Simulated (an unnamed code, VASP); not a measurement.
# Two plane-wave programs on MgO2

The input INCAR:

```
ALGO = Normal ; EDIFF = 1E-6
ENCUT = 750 ; GGA = PE
GGA_COMPAT = F ; ISIF = 2
ISMEAR = 0 ; LASPH = T
LCHARG = T ; LELF = T
LREAL = F ; LVHAR = T
LWAVE = F ; NBANDS = 31
NELM = 120 ; PREC = Accurate
SIGMA = 0.1
```

File KPOINTS:

```
k-points
0
Gamma
  6 6 6
```

File POSCAR:

```
MgO2
1.0
   -2.2358364300      2.2358364300      2.5899110000
    2.2358364300     -2.2358364300      2.5899110000
    2.2358364300      2.2358364300     -2.5899110000
Mg O
2 4
Direct
    0.2500000000      0.2500000000      0.0000000000
    0.7500000000      0.7500000000      0.0000000000
    0.1151000000      0.6151000000      0.7302000000
    0.6151000000      0.8849000000      0.5000000000
    0.8849000000      0.3849000000      0.2698000000
    0.3849000000      0.1151000000      0.5000000000
```

Input for the unnamed code:

```yaml
crystal:
  lattice:
    - [-2.23583643, 2.23583643, 2.589911]
    - [2.23583643, -2.23583643, 2.589911]
    - [2.23583643, 2.23583643, -2.589911]
  atoms:
    - { symbol: Mg, position: [0.25, 0.25, 0.0] }
    - { symbol: Mg, position: [0.75, 0.75, 0.0] }
    - { symbol: O, position: [0.1151, 0.6151, 0.7302] }
    - { symbol: O, position: [0.6151, 0.8849, 0.5] }
    - { symbol: O, position: [0.8849, 0.3849, 0.2698] }
    - { symbol: O, position: [0.3849, 0.1151, 0.5] }
basis:
  ecutwfc: 420
kpoints:
  mp_grid: { grid: [6, 6, 6] }
hamiltonian:
  xc: pbe
scf:
  occupations: { method: gaussian, width: 0.1 }
output:
  forces: true
  stress: true
  eigenvalues: true
```

Alike in both runs: task single point; functional PBE; k mesh 6 × 6 × 6; occupations gaussian, width 0.1 eV; no spin polarisation.

```csv
,VASP,unnamed code
version,VASP 6.6.1,unnamed code
potentials or method,"VASP PAW PBE potentials, release 64 (Mg_sv, O), cutoff 750 eV","scalar-relativistic, plane waves, PAW"
valence electrons in the cell,44,44
```

The unnamed code gave:

| Quantity | Value |
| --- | --- |
| gap on the k mesh at the Fermi level (eV) | 3.29 |
| least direct gap on the mesh (eV) | 4.08 |
| pressure (GPa) | 5.4 |
| traceless stress, the component that is largest in VASP (GPa) | 13.83 |
| rms of the force components (eV/Å) | 0.447 |

Problem. Estimate VASP's values.

Solution. gap on the k mesh at the Fermi level (eV): 3.26; least direct gap on the mesh (eV): 4.04; pressure (GPa): 5.3; traceless stress, the component that is largest in VASP (GPa): 13.31; rms of the force components (eV/Å): 0.515.

Atom by atom the forces differ by 0.068 eV/Å (rms over components).

Run times:

|  | unnamed code | VASP |
| --- | --- | --- |
| wall time | 3 s | not given |
| run on | 1 thread | 1 core |
| processor | AMD EPYC 7R43 (Zen 3) | Intel Xeon 6975P-C (Granite Rapids) |
| launch command | `dft run input.yaml --threads 1 --pin off --max-ram 2560MiB --backend cpu --events-out ev --progress --plain --runs-dir out` | `mpirun -np 1 vasp_std > vasp.out` |

Each time is that of a single run on a host shared with other jobs, which can slow it. A time includes anything else that the run computed. The unnamed code was a development build. These times show the scale of the cost.
